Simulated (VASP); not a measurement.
# InSb3 (I4/mmm) in VASP: further runs, part 2 of 2

VASP 6.6.1. The steps go on from the part before.

## 3. Single point, PBE+D3(BJ) (strain -0.0450 x Voigt [0, 0, 1, 0, 0, 0])

INCAR

```
PREC     = Accurate       # precision mode
ENCUT    = 520            # plane-wave cutoff, eV
EDIFF    = 1E-6           # SCF threshold, eV
ISMEAR   = 0              # smearing method
SIGMA    = 0.15           # smearing width, eV
LREAL    = F              # projectors in reciprocal space
LASPH    = T              # aspherical terms in the spheres
NELM     = 80             # most SCF steps
ALGO     = Normal         # electronic algorithm
ISIF     = 2              # what is computed and relaxed
LWAVE    = F              # write WAVECAR
LCHARG   = F              # write CHGCAR
GGA      = PE             # functional
IVDW     = 12             # dispersion correction
NBANDS   = 22             # bands
```

KPOINTS

```
regular mesh
0
Gamma
  12 12 12
```

POSCAR

```
InSb3
1.0
    0.0000000000      3.7279225306      3.5601660167
    3.7279225306      0.0000000000      3.5601660167
    3.7279225306      3.7279225306      0.0000000000
In Sb
1 3
Direct
    0.0000000000      0.0000000000      0.0000000000
    0.2500000000      0.2500000000      0.2500000000
    0.7500000000      0.7500000000      0.7500000000
    0.5000000000      0.5000000000      0.5000000000
```

Potentials or basis: VASP PAW PBE potentials, release 64 (In_d, Sb).

Started as:

```console
$ cat potpaw_PBE.64/In_d/POTCAR potpaw_PBE.64/Sb/POTCAR > POTCAR
$ mpirun -np 1 vasp_std > vasp.out
```

OUTCAR:

```text
PREC = Accurate
   ENCUT = 520
   EDIFF = 1E-6
   ISMEAR = 0
   LREAL = F
   LASPH = T
   NELM = 80
   ISIF = 2
   GGA = PE
   IVDW = 12
 IVDW          = 12

 ion  position               nearest neighbor table
   1  0.000  0.000  0.000-   3 3.18   2 3.18   3 3.18   2 3.18   3 3.18   3 3.18   2 3.18   2 3.18
                             4 3.56   4 3.56   4 3.73   4 3.73   4 3.73   4 3.73
   2  0.250  0.250  0.250-   1 3.18   4 3.18   1 3.18   1 3.18   4 3.18   1 3.18   4 3.18   4 3.18
[... 810 lines left out ...]
  Direction    XX          YY          ZZ          XY          YZ          ZX
  --------------------------------------------------------------------------------------
  -------------------------------------------------------------------------------------
  Total       1.89759     1.89759     2.38813     0.00000     0.00000    -0.00000
  in kB      30.72407    30.72407    38.66653     0.00000     0.00000    -0.00000
  external pressure =       33.37 kB  Pullay stress =        0.00 kB

 VOLUME and BASIS-vectors are now :
 -----------------------------------------------------------------------------
  energy-cutoff  :      520.00
  volume of cell :       98.95
      direct lattice vectors                 reciprocal lattice vectors
     0.000000000  3.727922531  3.560166017    -0.134122959  0.134122959  0.140442889
     3.727922531  0.000000000  3.560166017     0.134122959 -0.134122959  0.140442889
     3.727922531  3.727922531  0.000000000     0.134122959  0.134122959 -0.140442889

 POSITION                                       TOTAL-FORCE (eV/Angst)
 -----------------------------------------------------------------------------------
      0.00000      0.00000      0.00000        -0.000000      0.000000      0.000000
      1.86396      1.86396      1.78008        -0.000000     -0.000000      0.000000
      5.59188      5.59188      5.34025         0.000000      0.000000     -0.000000
      3.72792      3.72792      3.56017        -0.000000      0.000000      0.000000
 -----------------------------------------------------------------------------------
    total drift:                               -0.000000      0.000000      0.000000

  FREE ENERGIE OF THE ION-ELECTRON SYSTEM (eV)
  ---------------------------------------------------
  free  energy   TOTEN  =       -16.1553854665 eV

  energy  without entropy=      -16.1345998871  energy(sigma->0) =      -16.14499268
```

OSZICAR:

```text
N       E                     dE             d eps       ncg     rms          rms(c)
DAV:   1     0.195456218238E+03    0.19546E+03   -0.11091E+04  7180   0.121E+03
DAV:   2     0.275765118102E+01   -0.19270E+03   -0.18520E+03  7896   0.303E+02
DAV:   3    -0.135829589021E+02   -0.16341E+02   -0.15787E+02  9026   0.890E+01
DAV:   4    -0.141260415544E+02   -0.54308E+00   -0.54124E+00  7994   0.166E+01
DAV:   5    -0.141505865913E+02   -0.24545E-01   -0.24543E-01 10650   0.375E+00    0.438E+00
DAV:   6    -0.141161812122E+02    0.34405E-01   -0.63039E-02  9438   0.344E+00    0.246E+00
DAV:   7    -0.141080612334E+02    0.81200E-02   -0.28241E-02  9974   0.178E+00    0.296E-01
DAV:   8    -0.141075067480E+02    0.55449E-03   -0.27597E-03  9086   0.636E-01    0.100E-01
DAV:   9    -0.141075464007E+02   -0.39653E-04   -0.25551E-04  8336   0.110E-01    0.330E-02
DAV:  10    -0.141075436499E+02    0.27508E-05   -0.10423E-05  9272   0.210E-02    0.695E-03
DAV:  11    -0.141075451749E+02   -0.15250E-05   -0.14785E-06  5168   0.112E-02    0.459E-03
DAV:  12    -0.141075440763E+02    0.10986E-05   -0.28055E-07  4372   0.661E-03    0.738E-04
DAV:  13    -0.141075440580E+02    0.18321E-07   -0.77473E-08  4276   0.292E-03
   1 F= -.16155385E+02 E0= -.16144993E+02  d E =-.207856E-01
```

stdout:

```text
POSCAR found type information on POSCAR InSb
 POSCAR found :  2 types and       4 ions
 scaLAPACK will be used
 LDA part: xc-table for (Slater+PW92), standard interpolation
 POSCAR, INCAR and KPOINTS ok, starting setup
 FFT: planning ... GRIDC
 FFT: planning ... GRID_SOFT
 FFT: planning ... GRID
 WAVECAR not read
 entering main loop
```

Run time: 4.3 min. Hardware: 1 thread of Intel Xeon Platinum 8259CL at 2.50GHz (Skylake/Cascade Lake), shared host; peak memory 0.49 GiB.

Results:

```yaml
Free_energy: -16.1554 eV
Pressure: 3.3 GPa
Band_gap_on_the_k_mesh: zero (bands 14 and 15 overlap by 3.58 eV)
Dispersion_energy_per_atom: -0.512 eV
```

Stress tensor (GPa, compression positive):
```
3.07 0.00 0.00
0.00 3.07 0.00
0.00 0.00 3.87
```

Levels at points of the mesh, in eV from the Fermi level:
| k point | band 11 | band 12 | band 13 | band 14 | band 15 | band 16 | band 17 | band 18 |
| --- | --- | --- | --- | --- | --- | --- | --- | --- |
| (0.00, 0.00, 0.00) | -2.68 | -2.62 | -2.62 | -2.60 | -1.92 | -0.97 | -0.97 | -0.39 |
| (0.50, 0.00, 0.00) | -3.60 | -3.00 | -2.81 | 0.00 | 0.18 | 1.93 | 2.36 | 2.95 |
| (0.50, 0.50, 0.00) | -5.67 | 0.49 | 0.98 | 0.98 | 1.39 | 1.96 | 1.96 | 2.42 |
| (0.50, 0.00, 0.50) | -5.52 | 0.74 | 0.78 | 1.56 | 1.65 | 1.83 | 1.85 | 2.42 |

Caveat: the cell differs from its parent crystal (strain -0.0450 x Voigt [0, 0, 1, 0, 0, 0]); the cell stands under pressure; spin-orbit coupling is left out, which moves the levels of the heavy elements.

## 4. Single point, PBE+D3(BJ) (strain -0.0300 x Voigt [0, 0, 1, 0, 0, 0])

INCAR

```
SYSTEM = InSb3
PREC = Accurate ; ENCUT = 520
EDIFF = 1E-7 ; ISMEAR = 0
SIGMA = 0.15 ; LREAL = .False.
LASPH = .True. ; NELM = 60
ALGO = Normal ; ISIF = 2
LWAVE = .False. ; LCHARG = .False.
GGA = PE ; IVDW = 12
NBANDS = 22
```

KPOINTS

```
Automatic mesh
0
Gamma
  12 12 12
  0 0 0
```

Edit POSCAR of step 3 so:

```diff
@@ -2,4 +2,4 @@
 1.0
-    0.0000000000      3.7279225306      3.5601660167
-    3.7279225306      0.0000000000      3.5601660167
+    0.0000000000      3.7279225306      3.6160848547
+    3.7279225306      0.0000000000      3.6160848547
     3.7279225306      3.7279225306      0.0000000000
```

Potentials or basis: VASP PAW PBE potentials, release 64 (In_d, Sb).

Started as:

```console
$ cat potpaw_PBE.64/In_d/POTCAR potpaw_PBE.64/Sb/POTCAR > POTCAR
$ mpirun -np 1 vasp_std > vasp.out
```

OUTCAR:

```text
SYSTEM = InSb3
   PREC = Accurate
   ENCUT = 520
   EDIFF = 1E-7
   ISMEAR = 0
   LREAL = .False.
   LASPH = .True.
   NELM = 60
   ISIF = 2
   GGA = PE
   IVDW = 12
 IVDW          = 12

 ion  position               nearest neighbor table
   1  0.000  0.000  0.000-   3 3.20   3 3.20   3 3.20   2 3.20   3 3.20   2 3.20   2 3.20   2 3.20
                             4 3.62   4 3.62   4 3.73   4 3.73   4 3.73   4 3.73
   2  0.250  0.250  0.250-   1 3.20   1 3.20   1 3.20   1 3.20   4 3.20   4 3.20   4 3.20   4 3.20
                             3 3.62   3 3.62   3 3.73   3 3.73   3 3.73   3 3.73
   3  0.750  0.750  0.750-   4 3.20   4 3.20   4 3.20   1 3.20   4 3.20   1 3.20   1 3.20   1 3.20
                             2 3.62   2 3.62   2 3.73   2 3.73   2 3.73   2 3.73
   4  0.500  0.500  0.500-   2 3.20   2 3.20   2 3.20   2 3.20   3 3.20   3 3.20   3 3.20   3 3.20
                             1 3.62   1 3.62   1 3.73   1 3.73   1 3.73   1 3.73

  LATTYP: Found a body centered tetragonal cell.
 ALAT       =     5.2720786023
 C/A-ratio  =     1.3717871555

  Lattice vectors:

 A1 = (   0.0000000000,  -3.7279225306,  -3.6160848547)
 A2 = (   0.0000000000,   3.7279225306,  -3.6160848547)
 A3 = (   3.7279225306,   0.0000000000,   3.6160848547)

Analysis of symmetry for initial positions (statically):
=====================================================================
 Subroutine PRICEL returns:
 Original cell was already a primitive cell.

 Routine SETGRP: Setting up the symmetry group for a
 body centered tetragonal supercell.

 Subroutine GETGRP returns: Found 16 space group operations
 (whereof 16 operations were pure point group operations)
 out of a pool of 16 trial point group operations.

The static configuration has the point symmetry D_4h.

Analysis of symmetry for dynamics (positions and initial velocities):
=====================================================================
 Subroutine PRICEL returns:
 Original cell was already a primitive cell.

 Routine SETGRP: Setting up the symmetry group for a
 body centered tetragonal supercell.

 Subroutine GETGRP returns: Found 16 space group operations
 (whereof 16 operations were pure point group operations)
 out of a pool of 16 trial point group operations.

The dynamic configuration has the point symmetry D_4h.

 Subroutine INISYM returns: Found 16 space group operations
 (whereof 16 operations are pure point group operations),
 and found     1 'primitive' translations

----------------------------------------------------------------------------------------

                                     Primitive cell

  volume of cell :     100.5084

  direct lattice vectors                    reciprocal lattice vectors
     0.000000000  3.727922531  3.616084855    -0.134122959  0.134122959  0.138271092
     3.727922531  0.000000000  3.616084855     0.134122959 -0.134122959  0.138271092
     3.727922531  3.727922531  0.000000000     0.134122959  0.134122959 -0.138271092

  length of vectors
     5.193599529  5.193599529  5.272078602     0.234727141  0.234727141  0.234727141

  position of ions in fractional coordinates (direct lattice)
     0.000000000  0.000000000  0.000000000
     0.250000000  0.250000000  0.250000000
     0.750000000  0.750000000  0.750000000
[... 32 lines left out ...]

 Found    163 irreducible k-points:

 Following reciprocal coordinates:
            Coordinates               Weight
  0.000000  0.000000  0.000000      1.000000
  0.083333  0.000000  0.000000      8.000000
  0.166667  0.000000  0.000000      8.000000
  0.250000  0.000000  0.000000      8.000000
  0.333333  0.000000  0.000000      8.000000
  0.416667  0.000000  0.000000      8.000000
[... 16 lines left out ...]
  0.500000  0.166667  0.000000      8.000000
 -0.416667  0.166667  0.000000      8.000000
 [... further k-points ...]
   k-points           NKPTS =    163   k-points in BZ     NKDIM =    163   number of bands    NBANDS=     22
   number of dos      NEDOS =    301   number of ions     NIONS =      4
   total plane-waves  NPLWV =  64000
   dimension x,y,z NGX =    40 NGY =   40 NGZ =   40
   dimension x,y,z NGXF=    80 NGYF=   80 NGZF=   80
   ions per type =               1   3
   NGX,Y,Z   is equivalent  to a cutoff of  12.80, 12.80, 12.61 a.u.
   NGXF,Y,Z  is equivalent  to a cutoff of  25.61, 25.61, 25.23 a.u.
 SYSTEM =  InSb3
   PREC   = accura    normal or accurate (medium, high low for compatibility)
   ISTART =      0    job   : 0-new  1-cont  2-samecut
   ICHARG =      2    charge: 1-file 2-atom 10-const
   ISPIN  =      1    spin polarized calculation?
   LNONCOLLINEAR =      F non collinear calculations
   LSORBIT =      F    spin-orbit coupling
   LASPH  =      T    aspherical Exc in radial PAW
   ENCUT  =  520.0 eV  38.22 Ry    6.18 a.u.   9.66  9.66  9.80*2*pi/ulx,y,z
   NELM   =     60;   NELMIN=  2; NELMDL= -5     # of ELM steps
   EDIFF  = 0.1E-06   stopping-criterion for ELM
   LREAL  =      F    real-space projection
   EDIFFG = 0.1E-05   stopping-criterion for IOM
   NSW    =      0    number of steps for IOM
   IBRION =     -1    ionic relax: 0-MD 1-quasi-New 2-CG
   NFREE  =      0    steps in history (QN), initial steepest desc. (CG)
   ISIF   =      2    stress and relaxation
   ISYM   =      2    0-nonsym 1-usesym 2-fastsym
   POTIM  = 0.5000    time-step for ionic-motion
   TEBEG  =    0.0;   TEEND  =   0.0 temperature during run
   PSTRESS=    0.0 pullay stress
   NELECT =      28.0000    total number of electrons
   NUPDOWN=      -1.0000    fix difference up-down
   EMIN   =  10.00;   EMAX   =-10.00  energy-range for DOS
   EFERMI =   0.00;   METHOD = LEGACY
   ISMEAR =     0;   SIGMA  =   0.15  broadening in eV -4-tet -1-fermi 0-gaus
   EFERMI_NEDOS =   21; number of points for ismear=-14 and -15
   IALGO  =     38    algorithm
   IMIX   =      4    mixing-type and parameters
     AMIX     =   0.40;   BMIX     =  1.00
     AMIX_MAG =   1.60;   BMIX_MAG =  1.00
  volume/ion in A,a.u.               =      25.13       169.57
  Fermi-wavevector in a.u.,A,eV,Ry     =   1.069203  2.020500 15.554105  1.143194
  Thomas-Fermi vector in A             =   2.204875
   LORBIT       =      0    0 simple, 1 ext, 2 COOP (PROOUT), +10 PAW based schemes
   GGA     = PE    functional components
   LHFCALC =     F    Hartree Fock is set to
   AEXX    =    0.0000 exact exchange contribution
   IVDW    =    12    specifies the selected vdW correction
   LEPSILON=     F    determine dielectric tensor
   LRPA    =     F    only Hartree local field effects (RPA)
 non-spin polarized calculation
 Gauss-broadening in eV      SIGMA  =   0.15
  energy-cutoff  :      520.00
  volume of cell :      100.51
 maximum number of plane-waves:      2732
   NGX = 19   NGY = 19   NGZ = 19

 number of electron      28.0000008 magnetization

 Free energy of the ion-electron system (eV)
  ---------------------------------------------------
  ext. energy  EPLUGINS =         0.00000000
  ---------------------------------------------------
  free energy    TOTEN  =       -14.16993719 eV

  energy without entropy =      -14.14860023  energy(sigma->0) =      -14.15926871

 E-fermi :   8.9926     XC(G=0): -10.5142

 val. band max:        8.9843731673   @ k =  -0.3333   0.2500   0.0833
 cond. band min:       9.0031937693   @ k =  -0.0833   0.3333   0.2500
 fundamental gap:      0.0188206020
 Fermi energy:         8.9925738000

 k-point     1 :       0.0000    0.0000    0.0000
  band No.  band energies     occupation
      1      -5.5467      2.00000
      2      -5.5467      2.00000
      3      -5.5445      2.00000
      4      -5.5071      2.00000
      5      -5.5012      2.00000
      6      -3.8094      2.00000
[... 589 lines left out ...]
     21      14.8192      0.00000
     22      17.0832      0.00000

 [... further k-points ...]

------------------------ aborting loop because EDIFF is reached ----------------------------------------

 Edisp (eV)   -2.01597

 E8    (eV) :    -0.9450

  FORCE on cell =-STRESS in cart. coord.  units (eV):
  Direction    XX          YY          ZZ          XY          YZ          ZX
  --------------------------------------------------------------------------------------
  -------------------------------------------------------------------------------------
  Total       1.27730     1.27730     1.51900     0.00000    -0.00000    -0.00000
  in kB      20.36115    20.36115    24.21395     0.00000    -0.00000    -0.00000
  external pressure =       21.65 kB  Pullay stress =        0.00 kB

 VOLUME and BASIS-vectors are now :
 -----------------------------------------------------------------------------
  energy-cutoff  :      520.00
  volume of cell :      100.51
      direct lattice vectors                 reciprocal lattice vectors
     0.000000000  3.727922531  3.616084855    -0.134122959  0.134122959  0.138271092
     3.727922531  0.000000000  3.616084855     0.134122959 -0.134122959  0.138271092
     3.727922531  3.727922531  0.000000000     0.134122959  0.134122959 -0.138271092

 POSITION                                       TOTAL-FORCE (eV/Angst)
 -----------------------------------------------------------------------------------
      0.00000      0.00000      0.00000        -0.000000      0.000000     -0.000000
      1.86396      1.86396      1.80804         0.000000      0.000000      0.000000
      5.59188      5.59188      5.42413        -0.000000      0.000000     -0.000000
      3.72792      3.72792      3.61608        -0.000000      0.000000     -0.000000
 -----------------------------------------------------------------------------------
    total drift:                               -0.000000      0.000000      0.000000

  FREE ENERGIE OF THE ION-ELECTRON SYSTEM (eV)
  ---------------------------------------------------
  free  energy   TOTEN  =       -16.1859110662 eV

  energy  without entropy=      -16.1645741061  energy(sigma->0) =      -16.17524259
```

OSZICAR:

```text
N       E                     dE             d eps       ncg     rms          rms(c)
DAV:   1     0.194077743902E+03    0.19408E+03   -0.11094E+04  7180   0.120E+03
DAV:   2     0.241686336099E+01   -0.19166E+03   -0.18436E+03  7924   0.302E+02
DAV:   3    -0.136591441066E+02   -0.16076E+02   -0.15564E+02  9066   0.881E+01
DAV:   4    -0.141878300851E+02   -0.52869E+00   -0.52717E+00  8204   0.165E+01
DAV:   5    -0.142119654773E+02   -0.24135E-01   -0.24133E-01 10584   0.366E+00    0.424E+00
DAV:   6    -0.141781498753E+02    0.33816E-01   -0.61740E-02  9514   0.333E+00    0.238E+00
DAV:   7    -0.141704245552E+02    0.77253E-02   -0.28562E-02  9910   0.174E+00    0.285E-01
DAV:   8    -0.141698968004E+02    0.52775E-03   -0.27184E-03  8956   0.620E-01    0.100E-01
DAV:   9    -0.141699404451E+02   -0.43645E-04   -0.26883E-04  8348   0.111E-01    0.372E-02
DAV:  10    -0.141699368985E+02    0.35466E-05   -0.10550E-05  9302   0.208E-02    0.770E-03
DAV:  11    -0.141699383660E+02   -0.14676E-05   -0.17858E-06  8672   0.119E-02    0.520E-03
DAV:  12    -0.141699372674E+02    0.10986E-05   -0.11614E-07  5110   0.421E-03    0.850E-04
DAV:  13    -0.141699371873E+02    0.80174E-07   -0.27257E-08  4468   0.133E-03
   1 F= -.16185911E+02 E0= -.16175243E+02  d E =-.213370E-01
```

Wall time 4.9 min (1 thread of Intel Xeon Platinum 8259CL at 2.50GHz (Skylake/Cascade Lake), shared host); peak memory 0.49 GiB.

Results:

* Free energy: -16.1859 eV
* Pressure: 2.2 GPa
* Band gap on the k mesh: zero (bands 14 and 15 overlap by 3.43 eV)
* Dispersion energy per atom: -0.504 eV

Caveat: the cell differs from its parent crystal (strain -0.0300 x Voigt [0, 0, 1, 0, 0, 0]); spin-orbit coupling is left out, which moves the levels of the heavy elements.

## 5. Summary

| cell | gap on the mesh (eV) | pressure (GPa) |
| --- | --- | --- |
| a = 5.116, b = 5.116, c = 5.272 Å, angles 59.0, 59.0, 62.0°, 4 atoms | none | 4.6 |
| a = 5.155, b = 5.155, c = 5.272 Å, angles 59.2, 59.2, 61.5°, 4 atoms | none | 3.3 |
| a = 5.194, b = 5.194, c = 5.272 Å, angles 59.5, 59.5, 61.0°, 4 atoms | none | 2.2 |

Alike in all rows: task single point; level PBE+D3(BJ); potentials or basis VASP PAW PBE potentials, release 64 (In_d, Sb); no spin polarisation; k mesh 12 × 12 × 12; cutoff (eV) 520; smearing gaussian 0.15 eV.

Caveats: spin-orbit coupling is left out, which moves the levels of the heavy elements; the cell stands under pressure (at least some runs).

Absolute energies hang on the potentials; compare differences alone.
